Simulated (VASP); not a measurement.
# CdTe (F-43m) in VASP: single point with PBE

Aim: the single point of CdTe with PBE.

All numbers are computed with VASP 6.6.1; they aren't measurements. Logs are shortened: lines on timing, memory, paths and dates and some standing lists are left out, and cuts for length are marked.

## Step 1: The cell of the first run

Symmetry: F-43m, No. 216, cubic system. The conventional cell has a = 6.560 Å, b = 6.560 Å, c = 6.560 Å, α = 90.00°, β = 90.00°, γ = 90.00°. Within 3.7 Å of Cd (site symmetry -43m) lie 4 Te at 2.84 Å. Te (site symmetry -43m) has 4 Cd at 2.84 Å within 3.7 Å.

## Step 2: Single point, PBE

INCAR

```
SYSTEM = CdTe
  ALGO = Normal
  EDIFF = 1E-6
  ENCUT = 500
  GGA = PE
  GGA_COMPAT = .False.
  ISIF = 2
  ISMEAR = 0
  LASPH = .True.
  LCHARG = .True.
  LELF = .True.
  LREAL = .False.
  LVHAR = .True.
  LWAVE = .False.
  NBANDS = 16
  NELM = 120
  PREC = Accurate
  SIGMA = 0.01
```

KPOINTS

```
k-points
0
Gamma
  14 14 14
  0 0 0
```

POSCAR

```
CdTe
1.0
    0.0000000000      3.2799012424      3.2799012424
    3.2799012424      0.0000000000      3.2799012424
    3.2799012424      3.2799012424      0.0000000000
Cd Te
1 1
Direct
    0.0000000000      0.0000000000      0.0000000000
    0.2500000000      0.2500000000      0.2500000000
```

Potentials or basis: VASP PAW PBE potentials, release 64 (Cd, Te).

Started as:

```bash
$ cat potpaw_PBE.64/Cd/POTCAR potpaw_PBE.64/Te/POTCAR > POTCAR
$ mpirun -np 1 vasp_std > vasp.out
```

OUTCAR:

```text
SYSTEM = CdTe
   EDIFF = 1E-6
   ENCUT = 500
   GGA = PE
   ISIF = 2
   ISMEAR = 0
   LASPH = .True.
   LREAL = .False.
   NELM = 120
   PREC = Accurate

 ion  position               nearest neighbor table
   1  0.000  0.000  0.000-   2 2.84   2 2.84   2 2.84   2 2.84
   2  0.250  0.250  0.250-   1 2.84   1 2.84   1 2.84   1 2.84

  LATTYP: Found a face centered cubic cell.
 ALAT       =     6.5598024848

  Lattice vectors:

 A1 = (   0.0000000000,   3.2799012424,   3.2799012424)
 A2 = (   3.2799012424,   0.0000000000,   3.2799012424)
 A3 = (   3.2799012424,   3.2799012424,   0.0000000000)

Analysis of symmetry for initial positions (statically):
=====================================================================
 Subroutine PRICEL returns:
 Original cell was already a primitive cell.

 Routine SETGRP: Setting up the symmetry group for a
 face centered cubic supercell.

 Subroutine GETGRP returns: Found 24 space group operations
 (whereof 24 operations were pure point group operations)
 out of a pool of 48 trial point group operations.

The static configuration has the point symmetry T_d .

Analysis of symmetry for dynamics (positions and initial velocities):
=====================================================================
 Subroutine PRICEL returns:
 Original cell was already a primitive cell.

 Routine SETGRP: Setting up the symmetry group for a
 face centered cubic supercell.

 Subroutine GETGRP returns: Found 24 space group operations
 (whereof 24 operations were pure point group operations)
 out of a pool of 48 trial point group operations.

The dynamic configuration has the point symmetry T_d .

 Subroutine INISYM returns: Found 24 space group operations
 (whereof 24 operations are pure point group operations),
 and found     1 'primitive' translations

----------------------------------------------------------------------------------------

                                     Primitive cell

  volume of cell :      70.5687

  direct lattice vectors                    reciprocal lattice vectors
     0.000000000  3.279901242  3.279901242    -0.152443614  0.152443614  0.152443614
     3.279901242  0.000000000  3.279901242     0.152443614 -0.152443614  0.152443614
     3.279901242  3.279901242  0.000000000     0.152443614  0.152443614 -0.152443614

  length of vectors
     4.638480820  4.638480820  4.638480820     0.264040085  0.264040085  0.264040085

  position of ions in fractional coordinates (direct lattice)
     0.000000000  0.000000000  0.000000000
     0.250000000  0.250000000  0.250000000

  ion indices of the primitive-cell ions
   primitive index   ion index
                 1           1
                 2           2

----------------------------------------------------------------------------------------

 KPOINTS: k-points

Automatic generation of k-mesh.
 Grid dimensions read from file:
 generate k-points for:   14   14   14

 Generating k-lattice:

  Cartesian coordinates                     Fractional coordinates (reciprocal lattice)
    -0.010888830  0.010888830  0.010888830     0.071428571  0.000000000  0.000000000
     0.010888830 -0.010888830  0.010888830     0.000000000  0.071428571  0.000000000
     0.010888830  0.010888830 -0.010888830     0.000000000  0.000000000  0.071428571

  Length of vectors
     0.018860006  0.018860006  0.018860006

  Shift w.r.t. Gamma in fractional coordinates (k-lattice)
     0.000000000  0.000000000  0.000000000

 Subroutine IBZKPT returns following result:
 ===========================================

 Found    104 irreducible k-points:

 Following reciprocal coordinates:
            Coordinates               Weight
  0.000000  0.000000  0.000000      1.000000
  0.071429  0.000000  0.000000      8.000000
  0.142857  0.000000  0.000000      8.000000
  0.214286  0.000000  0.000000      8.000000
  0.285714  0.000000  0.000000      8.000000
  0.357143  0.000000  0.000000      8.000000
[... 16 lines left out ...]
  0.214286  0.142857  0.000000     24.000000
  0.285714  0.142857  0.000000     24.000000
 [... further k-points ...]
   k-points           NKPTS =    104   k-points in BZ     NKDIM =    104   number of bands    NBANDS=     16
   number of dos      NEDOS =    301   number of ions     NIONS =      2
   total plane-waves  NPLWV =  46656
   dimension x,y,z NGX =    36 NGY =   36 NGZ =   36
   dimension x,y,z NGXF=    72 NGYF=   72 NGZF=   72
   ions per type =               1   1
   NGX,Y,Z   is equivalent  to a cutoff of  12.90, 12.90, 12.90 a.u.
   NGXF,Y,Z  is equivalent  to a cutoff of  25.81, 25.81, 25.81 a.u.
 SYSTEM =  CdTe
   PREC   = accura    normal or accurate (medium, high low for compatibility)
   ISTART =      0    job   : 0-new  1-cont  2-samecut
   ICHARG =      2    charge: 1-file 2-atom 10-const
   ISPIN  =      1    spin polarized calculation?
   LNONCOLLINEAR =      F non collinear calculations
   LSORBIT =      F    spin-orbit coupling
   LASPH  =      T    aspherical Exc in radial PAW
   ENCUT  =  500.0 eV  36.75 Ry    6.06 a.u.   8.46  8.46  8.46*2*pi/ulx,y,z
   NELM   =    120;   NELMIN=  2; NELMDL= -5     # of ELM steps
   EDIFF  = 0.1E-05   stopping-criterion for ELM
   LREAL  =      F    real-space projection
   EDIFFG = 0.1E-04   stopping-criterion for IOM
   NSW    =      0    number of steps for IOM
   IBRION =     -1    ionic relax: 0-MD 1-quasi-New 2-CG
   NFREE  =      0    steps in history (QN), initial steepest desc. (CG)
   ISIF   =      2    stress and relaxation
   ISYM   =      2    0-nonsym 1-usesym 2-fastsym
   POTIM  = 0.5000    time-step for ionic-motion
   TEBEG  =    0.0;   TEEND  =   0.0 temperature during run
   PSTRESS=    0.0 pullay stress
   NELECT =      18.0000    total number of electrons
   NUPDOWN=      -1.0000    fix difference up-down
   EMIN   =  10.00;   EMAX   =-10.00  energy-range for DOS
   EFERMI =   0.00;   METHOD = LEGACY
   ISMEAR =     0;   SIGMA  =   0.01  broadening in eV -4-tet -1-fermi 0-gaus
   EFERMI_NEDOS =   21; number of points for ismear=-14 and -15
   IALGO  =     38    algorithm
   IMIX   =      4    mixing-type and parameters
     AMIX     =   0.40;   BMIX     =  1.00
     AMIX_MAG =   1.60;   BMIX_MAG =  1.00
  volume/ion in A,a.u.               =      35.28       238.11
  Fermi-wavevector in a.u.,A,eV,Ry     =   1.038233  1.961976 14.666102  1.077928
  Thomas-Fermi vector in A             =   2.172708
   LORBIT       =      0    0 simple, 1 ext, 2 COOP (PROOUT), +10 PAW based schemes
   GGA     = PE    functional components
   LHFCALC =     F    Hartree Fock is set to
   AEXX    =    0.0000 exact exchange contribution
   IVDW    =     0    specifies the selected vdW correction
   LEPSILON=     F    determine dielectric tensor
   LRPA    =     F    only Hartree local field effects (RPA)
 non-spin polarized calculation
 Gauss-broadening in eV      SIGMA  =   0.01
  energy-cutoff  :      500.00
  volume of cell :       70.57
 maximum number of plane-waves:      1820
 NGX is ok and might be reduce to    36
   NGX = 17   NGY = 17   NGZ = 17

 number of electron      18.0000006 magnetization

 Free energy of the ion-electron system (eV)
  ---------------------------------------------------
  ext. energy  EPLUGINS =         0.00000000
  ---------------------------------------------------
  free energy    TOTEN  =        -4.80587914 eV

  energy without entropy =       -4.80587914  energy(sigma->0) =       -4.80587914

 E-fermi :   2.0817     XC(G=0):  -8.4254

 val. band max:        2.0229733644   @ k =   0.0000   0.0000   0.0000
 cond. band min:       2.6853872018   @ k =   0.0000   0.0000   0.0000
 fundamental gap:      0.6624138375
 Fermi energy:         2.0816628370

 k-point     1 :       0.0000    0.0000    0.0000
  band No.  band energies     occupation
      1      -8.9496      2.00000
      2      -6.1429      2.00000
      3      -6.1429      2.00000
      4      -6.1429      2.00000
      5      -5.9082      2.00000
      6      -5.9082      2.00000
[... 8 lines left out ...]
     15      11.3178      0.00000
     16      11.3178      0.00000

 k-point     2 :       0.0714    0.0000    0.0000
  band No.  band energies     occupation
      1      -8.9316      2.00000
      2      -6.1395      2.00000
      3      -6.1395      2.00000
      4      -6.1289      2.00000
      5      -5.9085      2.00000
      6      -5.9085      2.00000
[... 8 lines left out ...]
     15      10.9662      0.00000
     16      10.9662      0.00000

 k-point     3 :       0.1429    0.0000    0.0000
  band No.  band energies     occupation
      1      -8.8808      2.00000
      2      -6.1301      2.00000
      3      -6.1301      2.00000
      4      -6.0850      2.00000
      5      -5.9091      2.00000
      6      -5.9091      2.00000
[... 8 lines left out ...]
     15      10.5670      0.00000
     16      10.5670      0.00000

 k-point     4 :       0.2143    0.0000    0.0000
  band No.  band energies     occupation
      1      -8.8073      2.00000
      2      -6.1174      2.00000
      3      -6.1174      2.00000
      4      -6.0072      2.00000
      5      -5.9090      2.00000
      6      -5.9090      2.00000
[... 8 lines left out ...]
     15      10.4077      0.00000
     16      10.4268      0.00000
[... 324 lines left out ...]
 k-point    22 :       0.1429    0.1429    0.0000
  band No.  band energies     occupation
      1      -8.8580      2.00000
      2      -6.1176      2.00000
      3      -6.1176      2.00000
      4      -6.0836      2.00000
      5      -5.9147      2.00000
      6      -5.9030      2.00000
[... 8 lines left out ...]
     15      10.7689      0.00000
     16      11.4939      0.00000

 k-point    23 :       0.2143    0.1429    0.0000
  band No.  band energies     occupation
      1      -8.8032      2.00000
      2      -6.1075      2.00000
      3      -6.1041      2.00000
      4      -6.0347      2.00000
      5      -5.9135      2.00000
      6      -5.9008      2.00000
[... 8 lines left out ...]
     15      11.3320      0.00000
     16      11.4163      0.00000

 k-point    24 :       0.2857    0.1429    0.0000
  band No.  band energies     occupation
      1      -8.7325      2.00000
      2      -6.0979      2.00000
      3      -6.0899      2.00000
      4      -5.9662      2.00000
      5      -5.8987      2.00000
      6      -5.8914      2.00000
[... 8 lines left out ...]
     15      11.4212      0.00000
     16      11.5184      0.00000

 [... further k-points ...]

------------------------ aborting loop because EDIFF is reached ----------------------------------------

  FORCE on cell =-STRESS in cart. coord.  units (eV):
  Direction    XX          YY          ZZ          XY          YZ          ZX
  --------------------------------------------------------------------------------------
  -------------------------------------------------------------------------------------
  Total        0.4938799      0.4938799      0.4938799     -0.0000000      0.0000000     -0.0000000
  in kB       11.2129437     11.2129437     11.2129437     -0.0000000      0.0000000     -0.0000000
  external PRESSURE =      11.2129437 kB  Pullay stress =       0.0000000 kB

 VOLUME and BASIS-vectors are now :
 -----------------------------------------------------------------------------
  energy-cutoff  :      500.00
  volume of cell :       70.57
      direct lattice vectors                 reciprocal lattice vectors
     0.000000000  3.279901242  3.279901242    -0.152443614  0.152443614  0.152443614
     3.279901242  0.000000000  3.279901242     0.152443614 -0.152443614  0.152443614
     3.279901242  3.279901242  0.000000000     0.152443614  0.152443614 -0.152443614

 POSITION                                       TOTAL-FORCE (eV/Angst)
 -----------------------------------------------------------------------------------
      0.00000      0.00000      0.00000        -0.000000     -0.000000     -0.000000
      1.63995      1.63995      1.63995         0.000000      0.000000      0.000000
 -----------------------------------------------------------------------------------
    total drift:                                0.000000      0.000000      0.000000

  FREE ENERGIE OF THE ION-ELECTRON SYSTEM (eV)
  ---------------------------------------------------
  free  energy   TOTEN  =        -4.8058791388 eV

  energy  without entropy=       -4.8058791388  energy(sigma->0) =       -4.80587914
```

Wall time 1.9 min (1 thread of Intel Xeon 8481C, shared host); peak memory 0.28 GiB.

What came out:

```yaml
Free_energy: -4.8059 eV
Pressure: 1.1 GPa
Band_gap_on_the_k_mesh: 0.66 eV
```

Caveat: semilocal functionals underestimate gaps, and a narrow one can read as zero; spin-orbit coupling is left out, which moves the levels of the heavy elements.
